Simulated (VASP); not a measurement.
A run of VASP 6.6.1:

Contents of INCAR:

```
SYSTEM = TiSi2
PREC     = Accurate       ! precision mode
ENCUT    = 520            ! plane-wave cutoff, eV
EDIFF    = 1E-7           ! SCF threshold, eV
ISMEAR   = 0              ! smearing method
SIGMA    = 0.1            ! smearing width, eV
LREAL    = .FALSE.        ! projectors in reciprocal space
LASPH    = .TRUE.         ! aspherical terms in the spheres
NELM     = 100            ! most SCF steps
ALGO     = Normal         ! electronic algorithm
ISIF     = 2              ! what is computed and relaxed
LWAVE    = .FALSE.        ! write WAVECAR
LCHARG   = .FALSE.        ! write CHGCAR
GGA      = PS             ! functional
NBANDS   = 52             ! bands
```

Contents of KPOINTS:

```
Automatic mesh
0
G
  10 4 10
  0 0 0
```

POSCAR

```
TiSi2
1.0
    3.7280725560      0.0000000000      0.0000000000
    0.0000000000     14.1491428791      0.0000000000
    0.0000000000      0.0000000000      3.4276130310
Ti Si
4 8
Direct
    0.5000000000      0.6041100947      0.7500000000
    0.0000000000      0.8958899053      0.2500000000
    0.0000000000      0.1041100947      0.7500000000
    0.5000000000      0.3958899053      0.2500000000
    0.5000000000      0.9404532372      0.7500000000
    0.0000000000      0.5595467628      0.2500000000
    0.0000000000      0.7490701255      0.7500000000
    0.5000000000      0.7509298745      0.2500000000
    0.0000000000      0.4404532372      0.7500000000
    0.5000000000      0.0595467628      0.2500000000
    0.5000000000      0.2490701255      0.7500000000
    0.0000000000      0.2509298745      0.2500000000
```

Potentials or basis: VASP PAW PBE potentials, release 64 (Ti_sv, Si).

Run with:

```console
$ cat potpaw_PBE.64/Ti_sv/POTCAR potpaw_PBE.64/Si/POTCAR > POTCAR
$ mpirun -np 1 vasp_std > vasp.out
```

Hardware: 1 thread of AMD EPYC 7R13 (shared host).

Task: How long does it take, and how much memory?

Result: Run time: 37 min on 1 thread of AMD EPYC 7R13, with other jobs on the host, peak memory 0.78 GiB. Counts: scf iterations 16, k points 108.
